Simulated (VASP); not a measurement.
# ZnCd2SeS2 (R-3m) in VASP: single point with PBE

Aim: the single point of ZnCd2SeS2 with PBE.

All numbers are computed with VASP 6.6.1; they aren't measurements. Logs are shortened: lines on timing, memory, paths and dates and some standing lists are left out, and cuts for length are marked.

**1. The cell of the first run**

Symmetry: R-3m, No. 166, trigonal system. Conventional cell: a = 3.905 Å, b = 3.905 Å, c = 28.276 Å, α = 90.00°, β = 90.00°, γ = 120.00°. Zn (site symmetry -3m) has 6 S at 2.64 Å and 2 Cd at 3.01 Å within 3.5 Å. Within 3.7 Å of Cd (site symmetry 3m) lie 3 S at 2.78 Å and 3 Se at 2.83 Å and 1 Zn at 3.01 Å. Se (site symmetry -3m) has 6 Cd at 2.83 Å within 3.7 Å. S (site symmetry 3m) has 3 Zn at 2.64 Å and 3 Cd at 2.78 Å and 3 S at 3.56 Å within 3.6 Å.

The cell was generated, and may not be a known phase.

**2. Single point, PBE**

Input file INCAR:

```
ALGO = Normal ; EDIFF = 1E-6
ENCUT = 500 ; GGA = PE
GGA_COMPAT = False ; ISIF = 2
ISMEAR = 0 ; LASPH = True
LCHARG = False ; LREAL = False
LWAVE = False ; NBANDS = 36
NELM = 120 ; PREC = Accurate
SIGMA = 0.15
```

Input file KPOINTS:

```
k-points
0
Gamma
  3 3 3
```

Input file POSCAR:

```
ZnCd2SeS2
1.0
    1.9527178510      1.1274021769      9.4252126527
   -1.9527178510      1.1274021769      9.4252126527
    0.0000000000     -2.2548043538      9.4252126527
Zn Cd Se S
1 2 1 2
Direct
    0.5000000000      0.5000000000      0.5000000000
    0.3935434413      0.3935434413      0.3935434413
    0.6064565587      0.6064565587      0.6064565587
    0.0000000000      0.0000000000      0.0000000000
    0.7846764779      0.7846764779      0.7846764779
    0.2153235221      0.2153235221      0.2153235221
```

Potentials or basis: VASP PAW PBE potentials, release 64 (Zn, Cd, Se, S).

On the command line:

```bash
> cat potpaw_PBE.64/Zn/POTCAR potpaw_PBE.64/Cd/POTCAR potpaw_PBE.64/Se/POTCAR potpaw_PBE.64/S/POTCAR > POTCAR
> mpirun -np 1 vasp_std > vasp.out
```

OUTCAR:

```text
EDIFF = 1E-6
   ENCUT = 500
   GGA = PE
   ISIF = 2
   ISMEAR = 0
   LASPH = True
   LREAL = False
   NELM = 120
   PREC = Accurate

 ion  position               nearest neighbor table
   1  0.500  0.500  0.500-   6 2.64   5 2.64   6 2.64   6 2.64   5 2.64   5 2.64   3 3.01   2 3.01

   2  0.394  0.394  0.394-   5 2.78   5 2.78   5 2.78   4 2.83   4 2.83   4 2.83   1 3.01
   3  0.606  0.606  0.606-   6 2.78   6 2.78   6 2.78   4 2.83   4 2.83   4 2.83   1 3.01
   4  0.000  0.000  0.000-   3 2.83   2 2.83   3 2.83   3 2.83   2 2.83   2 2.83
   5  0.785  0.785  0.785-   1 2.64   1 2.64   1 2.64   2 2.78   2 2.78   2 2.78
   6  0.215  0.215  0.215-   1 2.64   1 2.64   1 2.64   3 2.78   3 2.78   3 2.78

  LATTYP: Found a trigonal (rhomboedric) cell.
 ALAT       =     9.6911700131
 COS(alpha) =     0.9187999001

  Lattice vectors:

 A1 = (   1.9527178510,   1.1274021769,   9.4252126527)
 A2 = (  -1.9527178510,   1.1274021769,   9.4252126527)
 A3 = (   0.0000000000,  -2.2548043538,   9.4252126527)

Analysis of symmetry for initial positions (statically):
=====================================================================
 Subroutine PRICEL returns:
 Original cell was already a primitive cell.

 Routine SETGRP: Setting up the symmetry group for a
 trigonal (rhombohedral) supercell.

 Subroutine GETGRP returns: Found 12 space group operations
 (whereof 12 operations were pure point group operations)
 out of a pool of 12 trial point group operations.

The static configuration has the point symmetry D_3d.

Analysis of symmetry for dynamics (positions and initial velocities):
=====================================================================
 Subroutine PRICEL returns:
 Original cell was already a primitive cell.

 Routine SETGRP: Setting up the symmetry group for a
 trigonal (rhombohedral) supercell.

 Subroutine GETGRP returns: Found 12 space group operations
 (whereof 12 operations were pure point group operations)
 out of a pool of 12 trial point group operations.

The dynamic configuration has the point symmetry D_3d.

 Subroutine INISYM returns: Found 12 space group operations
 (whereof 12 operations are pure point group operations),
 and found     1 'primitive' translations

----------------------------------------------------------------------------------------

                                     Primitive cell

  volume of cell :     124.4975

  direct lattice vectors                    reciprocal lattice vectors
     1.952717851  1.127402177  9.425212653     0.256053377  0.147832486  0.035366134
    -1.952717851  1.127402177  9.425212653    -0.256053377  0.147832486  0.035366134
     0.000000000 -2.254804354  9.425212653     0.000000000 -0.295664972  0.035366134

  length of vectors
     9.691170013  9.691170013  9.691170013     0.297772630  0.297772630  0.297772630

  position of ions in fractional coordinates (direct lattice)
     0.500000000  0.500000000  0.500000000
     0.393543441  0.393543441  0.393543441
     0.606456559  0.606456559  0.606456559
     0.000000000  0.000000000  0.000000000
     0.784676478  0.784676478  0.784676478
     0.215323522  0.215323522  0.215323522

  ion indices of the primitive-cell ions
   primitive index   ion index
                 1           1
                 2           2
                 3           3
                 4           4
                 5           5
                 6           6

----------------------------------------------------------------------------------------

 KPOINTS: k-points

Automatic generation of k-mesh.
 Grid dimensions read from file:
 generate k-points for:    3    3    3

 Generating k-lattice:

  Cartesian coordinates                     Fractional coordinates (reciprocal lattice)
     0.085351126  0.049277495  0.011788711     0.333333333  0.000000000  0.000000000
    -0.085351126  0.049277495  0.011788711     0.000000000  0.333333333  0.000000000
     0.000000000 -0.098554991  0.011788711     0.000000000  0.000000000  0.333333333

  Length of vectors
     0.099257543  0.099257543  0.099257543

  Shift w.r.t. Gamma in fractional coordinates (k-lattice)
     0.000000000  0.000000000  0.000000000

 Subroutine IBZKPT returns following result:
 ===========================================

 Found      6 irreducible k-points:

 Following reciprocal coordinates:
            Coordinates               Weight
  0.000000  0.000000  0.000000      1.000000
  0.333333  0.000000  0.000000      6.000000
  0.333333  0.333333  0.000000      6.000000
 -0.333333  0.333333  0.000000      6.000000
  0.333333  0.333333  0.333333      2.000000
 -0.333333  0.333333  0.333333      6.000000
   k-points           NKPTS =      6   k-points in BZ     NKDIM =      6   number of bands    NBANDS=     36
   number of dos      NEDOS =    301   number of ions     NIONS =      6
   total plane-waves  NPLWV = 373248
   dimension x,y,z NGX =    72 NGY =   72 NGZ =   72
   dimension x,y,z NGXF=   144 NGYF=  144 NGZF=  144
   ions per type =               1   2   1   2
   NGX,Y,Z   is equivalent  to a cutoff of  12.35, 12.35, 12.35 a.u.
   NGXF,Y,Z  is equivalent  to a cutoff of  24.70, 24.70, 24.70 a.u.
 SYSTEM =  unknown system
   PREC   = accura    normal or accurate (medium, high low for compatibility)
   ISTART =      0    job   : 0-new  1-cont  2-samecut
   ICHARG =      2    charge: 1-file 2-atom 10-const
   ISPIN  =      1    spin polarized calculation?
   LNONCOLLINEAR =      F non collinear calculations
   LSORBIT =      F    spin-orbit coupling
   LASPH  =      T    aspherical Exc in radial PAW
   ENCUT  =  500.0 eV  36.75 Ry    6.06 a.u.  17.67 17.67 17.67*2*pi/ulx,y,z
   NELM   =    120;   NELMIN=  2; NELMDL= -5     # of ELM steps
   EDIFF  = 0.1E-05   stopping-criterion for ELM
   LREAL  =      F    real-space projection
   EDIFFG = 0.1E-04   stopping-criterion for IOM
   NSW    =      0    number of steps for IOM
   IBRION =     -1    ionic relax: 0-MD 1-quasi-New 2-CG
   NFREE  =      0    steps in history (QN), initial steepest desc. (CG)
   ISIF   =      2    stress and relaxation
   ISYM   =      2    0-nonsym 1-usesym 2-fastsym
   POTIM  = 0.5000    time-step for ionic-motion
   TEBEG  =    0.0;   TEEND  =   0.0 temperature during run
   PSTRESS=    0.0 pullay stress
   NELECT =      54.0000    total number of electrons
   NUPDOWN=      -1.0000    fix difference up-down
   EMIN   =  10.00;   EMAX   =-10.00  energy-range for DOS
   EFERMI =   0.00;   METHOD = LEGACY
   ISMEAR =     0;   SIGMA  =   0.15  broadening in eV -4-tet -1-fermi 0-gaus
   EFERMI_NEDOS =   21; number of points for ismear=-14 and -15
   IALGO  =     38    algorithm
   IMIX   =      4    mixing-type and parameters
     AMIX     =   0.40;   BMIX     =  1.00
     AMIX_MAG =   1.60;   BMIX_MAG =  1.00
  volume/ion in A,a.u.               =      20.75       140.03
  Fermi-wavevector in a.u.,A,eV,Ry     =   1.239232  2.341808 20.894400  1.535695
  Thomas-Fermi vector in A             =   2.373724
   LORBIT       =      0    0 simple, 1 ext, 2 COOP (PROOUT), +10 PAW based schemes
   GGA     = PE    functional components
   LHFCALC =     F    Hartree Fock is set to
   AEXX    =    0.0000 exact exchange contribution
   IVDW    =     0    specifies the selected vdW correction
   LEPSILON=     F    determine dielectric tensor
   LRPA    =     F    only Hartree local field effects (RPA)
 non-spin polarized calculation
 Gauss-broadening in eV      SIGMA  =   0.15
  energy-cutoff  :      500.00
  volume of cell :      124.50
 maximum number of plane-waves:      3177
 NGX is ok and might be reduce to    72

 number of electron      54.0000006 magnetization

 Free energy of the ion-electron system (eV)
  ---------------------------------------------------
  ext. energy  EPLUGINS =         0.00000000
  ---------------------------------------------------
  free energy    TOTEN  =       -16.48776264 eV

  energy without entropy =      -16.47910039  energy(sigma->0) =      -16.48343151

 E-fermi :   3.0306     XC(G=0): -10.2094

 val. band max:        2.8666874326   @ k =   0.0000   0.0000   0.0000
 cond. band min:       3.0684463291   @ k =   0.0000   0.0000   0.0000
 fundamental gap:      0.2017588966
 Fermi energy:         3.0305635738

 k-point     1 :       0.0000    0.0000    0.0000
  band No.  band energies     occupation
      1     -10.2087      2.00000
      2      -9.5778      2.00000
      3      -9.1462      2.00000
      4      -5.3240      2.00000
      5      -5.3240      2.00000
      6      -5.2932      2.00000
[... 28 lines left out ...]
     35       9.1252      0.00000
     36       9.2278      0.00000

 k-point     2 :       0.3333    0.0000    0.0000
  band No.  band energies     occupation
      1      -9.4980      2.00000
      2      -9.3334      2.00000
      3      -8.9226      2.00000
      4      -5.3219      2.00000
      5      -5.3111      2.00000
      6      -5.2444      2.00000
[... 28 lines left out ...]
     35      10.3689      0.00000
     36      10.7728      0.00000

 k-point     3 :       0.3333    0.3333    0.0000
  band No.  band energies     occupation
      1      -9.5199      2.00000
      2      -9.2909      2.00000
      3      -8.9452      2.00000
      4      -5.3463      2.00000
      5      -5.3023      2.00000
      6      -5.2578      2.00000
[... 28 lines left out ...]
     35       9.8067      0.00000
     36       9.9785      0.00000

 k-point     4 :      -0.3333    0.3333    0.0000
  band No.  band energies     occupation
      1      -9.2001      2.00000
      2      -8.9378      2.00000
      3      -8.9378      2.00000
      4      -5.3291      2.00000
      5      -5.2607      2.00000
      6      -5.2166      2.00000
[... 28 lines left out ...]
     35      10.2912      0.00000
     36      10.5806      0.00000

 k-point     5 :       0.3333    0.3333    0.3333
  band No.  band energies     occupation
      1     -10.1039      2.00000
      2      -9.8217      2.00000
      3      -8.9871      2.00000
      4      -5.3378      2.00000
      5      -5.3303      2.00000
      6      -5.3303      2.00000
[... 28 lines left out ...]
     35       9.5656      0.00000
     36       9.5656      0.00000

 k-point     6 :      -0.3333    0.3333    0.3333
  band No.  band energies     occupation
      1      -9.4607      2.00000
      2      -9.3766      2.00000
      3      -8.9192      2.00000
      4      -5.3075      2.00000
      5      -5.2859      2.00000
      6      -5.2729      2.00000
[... 28 lines left out ...]
     35      10.1940      0.00000
     36      10.3792      0.00000

------------------------ aborting loop because EDIFF is reached ----------------------------------------

  FORCE on cell =-STRESS in cart. coord.  units (eV):
  Direction    XX          YY          ZZ          XY          YZ          ZX
  --------------------------------------------------------------------------------------
  -------------------------------------------------------------------------------------
  Total        0.2189576      0.2189576      0.2438893     -0.0000000      0.0000000     -0.0000000
  in kB        2.8177974      2.8177974      3.1386470     -0.0000000      0.0000000     -0.0000000
  external PRESSURE =       2.9247473 kB  Pullay stress =       0.0000000 kB

 VOLUME and BASIS-vectors are now :
 -----------------------------------------------------------------------------
  energy-cutoff  :      500.00
  volume of cell :      124.50
      direct lattice vectors                 reciprocal lattice vectors
     1.952717851  1.127402177  9.425212653     0.256053377  0.147832486  0.035366134
    -1.952717851  1.127402177  9.425212653    -0.256053377  0.147832486  0.035366134
     0.000000000 -2.254804354  9.425212653     0.000000000 -0.295664972  0.035366134

 POSITION                                       TOTAL-FORCE (eV/Angst)
 -----------------------------------------------------------------------------------
      0.00000      0.00000     14.13782         0.000000      0.000000      0.000000
      0.00000      0.00000     11.12769         0.000000     -0.000000      0.007333
      0.00000      0.00000     17.14795         0.000000      0.000000     -0.007333
      0.00000      0.00000      0.00000         0.000000      0.000000      0.000000
      0.00000      0.00000     22.18723         0.000000     -0.000000      0.022402
      0.00000      0.00000      6.08841         0.000000      0.000000     -0.022402
 -----------------------------------------------------------------------------------
    total drift:                                0.000000     -0.000000      0.000000

  FREE ENERGIE OF THE ION-ELECTRON SYSTEM (eV)
  ---------------------------------------------------
  free  energy   TOTEN  =       -16.4877626398 eV

  energy  without entropy=      -16.4791003900  energy(sigma->0) =      -16.48343151
```

It took 5.8 min on 1 thread of AMD EPYC 7R13, shared host; peak memory 0.72 GiB.

What came out:

| Item | Value |
| --- | --- |
| Free energy | -16.4878 eV |
| Pressure | 0.3 GPa |
| Largest force | 0.022 eV/Å |
| Band gap on the k mesh | 0.20 eV |

Forces on the atoms (eV/Å):
```
Zn   0.000  0.000  0.000
Cd   0.000  0.000  0.007
Cd   0.000  0.000 -0.007
Se   0.000  0.000  0.000
S    0.000  0.000  0.022
S    0.000  0.000 -0.022
```

Caveat: the k points lie up to 0.62 Å⁻¹ apart; semilocal functionals underestimate gaps, and a narrow one can read as zero.
